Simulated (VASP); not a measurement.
Wanted: the native input for a VASP 6.6.1 run.

```yaml
Task: single point
Functional: PBE
Potentials_or_basis: VASP PAW PBE potentials, release 64 (Zr_sv, Te, Se)
Cutoff: 520 eV
k_mesh: 6 × 4 × 4
Occupations: gaussian, width 0.2 eV
Spin: no spin polarisation
Dipole_correction: no
Further_INCAR_settings: ALGO = Normal; EDIFF = 1e-06; NBANDS = 46
```

The structure of Zr2TeSe lies in POSCAR:

```
Zr2TeSe
1.0
    1.8152327104     -3.1440752820      0.0000000000
   -5.4456981312     -3.1440752820      0.0000000000
    0.0000000000      0.0000000000     -7.7123786000
Zr Te Se
4 2 2
Direct
    0.0000000000      0.6666666667      0.7656650000
    0.5000000000      0.1666666667      0.7656650000
    0.0000000000      0.6666666667      0.2343350000
    0.5000000000      0.1666666667      0.2343350000
    0.0000000000      1.0000000000      0.5000000000
    0.5000000000      0.5000000000      0.5000000000
    0.5000000000      0.8333333333      0.0000000000
    0.0000000000      0.3333333333      0.0000000000
```

These files were run (other wordings do the same):

INCAR

```
ALGO = Normal
EDIFF = 1E-6
ENCUT = 520
GGA = PE
ISIF = 2
ISMEAR = 0
LASPH = T
LCHARG = T
LELF = T
LREAL = F
LVHAR = T
LWAVE = F
NBANDS = 46
NELM = 60
PREC = Accurate
SIGMA = 0.2
```

KPOINTS

```
k-points
0
Gamma
  6 4 4
```

Potentials or basis: VASP PAW PBE potentials, release 64 (Zr_sv, Te, Se).

The run is started by

```sh
$ cat potpaw_PBE.64/Zr_sv/POTCAR potpaw_PBE.64/Te/POTCAR potpaw_PBE.64/Se/POTCAR > POTCAR
$ mpirun -np 1 vasp_std > vasp.out
```

It gave:

```yaml
Pressure: 0.1 GPa
Largest_force: 0.005 eV/Å
Band_gap_on_the_k_mesh: zero (bands 36 and 37 overlap by 0.57 eV)
```

Caveat: spin-orbit coupling is left out, which moves the levels of the heavy elements.

It took 3.2 min on 1 thread of Intel(R) Xeon(R) 6975P-C (Granite Rapids) (shared host), peak memory 0.43 GiB.
